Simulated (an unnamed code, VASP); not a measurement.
Two plane-wave programs on LiSb7

```
Li Sb
1.0
     7.43655    0.00000    0.00000
    -3.71827    6.44024    0.00000
     0.00000    0.00000    5.83978
Li Sb
1 7
Direct
  0.00000 0.00000 0.50000
  0.99951 0.49976 0.50000
  0.50024 0.49976 0.50000
  0.50024 0.00049 0.50000
  0.16212 0.32425 0.00000
  0.16212 0.83788 0.00000
  0.67575 0.83788 0.00000
  0.66667 0.33333 0.00000
```

Change from the starting cell: species swapped into the Mg7Zn type (P-6m2, No. 187).

Alike in both runs: task relaxation of cell and atoms; functional PBE; k mesh 3 × 3 × 4; occupations gaussian, width 0.1 eV; no spin polarisation.

|  | VASP | unnamed code |
| --- | --- | --- |
| version | VASP 6.6.1 | unnamed code |
| potentials or method | VASP PAW PBE potentials, release 64 (Li_sv, Sb), cutoff 600 eV | scalar-relativistic, plane waves, PAW |
| valence electrons in the cell | 38 | 108 |

The unnamed code gave:

```
gap on the k mesh at the Fermi level, each at its own relaxed structure (eV) : none
relaxed volume (Å³/atom)                                                     : 26.92
relaxed cell length with the largest relative difference (Å)                 : 5.528
```

What did VASP give for the same quantities?

gap on the k mesh at the Fermi level, each at its own relaxed structure (eV): none; relaxed volume (Å³/atom): 26.83; relaxed cell length with the largest relative difference (Å): 5.520.

A gap of «none» marks a metal or a gap that the smearing closes. VASP's potentials hold 38 valence electrons a cell and the unnamed code's 108, so a difference there can come from the potentials and not from the codes.

Neither program's run includes spin-orbit coupling. Noted on VASP's run: the cutoff is short for stress, so the pressure is rough; the volume moved by over 15 %.

Time and hardware:

|  | VASP | unnamed code |
| --- | --- | --- |
| wall time | not given | 268 s |
| run on | 1 core | 1 thread |
| processor | Intel Xeon 6975P-C (Granite Rapids) | Arm Neoverse N1 |
| launch command | `mpirun -np 1 vasp_std > vasp.out` | `dft run input.yaml --threads 1 --pin off --max-ram 2560MiB --backend cpu --events-out ev --progress --plain --runs-dir out` |

Each time is that of a single run on a shared host, so it is rough. The unnamed code's time covers its whole relaxation, of 10 steps. The unnamed code was a development build.
